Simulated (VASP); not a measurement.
**Si3Sb2Te: single point with PBE**

The system is Si3Sb2Te.

```
Si Sb Te
1.0
     5.51059    0.00000    0.00000
    -2.75530    4.77231    0.00000
     0.00000    0.00000    5.17962
Si Sb Te
3 2 1
Direct
  0.50000 0.00000 0.50000
  0.00000 0.50000 0.50000
  0.50000 0.50000 0.50000
  0.33333 0.66667 0.00000
  0.66667 0.33333 0.00000
  0.00000 0.00000 0.00000
```

The cell was generated, and may not be a known phase.

| Item | Value |
| --- | --- |
| Program | VASP 6.6.1 |
| Task | single point |
| Functional | PBE |
| Potentials or basis | VASP PAW PBE potentials, release 64 (Si, Sb, Te) |
| Cutoff | 500 eV |
| k mesh | 3 × 3 × 4 |
| Occupations | gaussian, width 0.2 eV |
| Spin | no spin polarisation |

- Pressure: 0.1 GPa
- Band gap on the k mesh: zero (bands 14 and 15 overlap by 1.87 eV)

Stress tensor (GPa, compression positive):
```
-0.20  0.00  0.00
 0.00 -0.20  0.00
 0.00  0.00  0.73
```

Levels at points of the mesh, in eV from the Fermi level:
```
           k point  band 10  band 11  band 12  band 13  band 14  band 15  band 16  band 17  band 18  band 19
(0.00, 0.00, 0.00)    -3.11    -1.60    -1.60    -1.31    -0.75    -0.75    -0.52     0.29     0.29     3.49
(0.00, 0.00, 0.50)    -4.11    -4.11    -2.25    -2.25    -1.83     0.11     0.21     3.53     4.13     4.13
```

It took 26 s on 1 thread of Intel Xeon 8481C (shared host), peak memory 0.25 GiB.

Caveat: the k points lie up to 0.44 Å⁻¹ apart, too coarse for converged energies and pressures of a metal; spin-orbit coupling is left out, which moves the levels of the heavy elements.
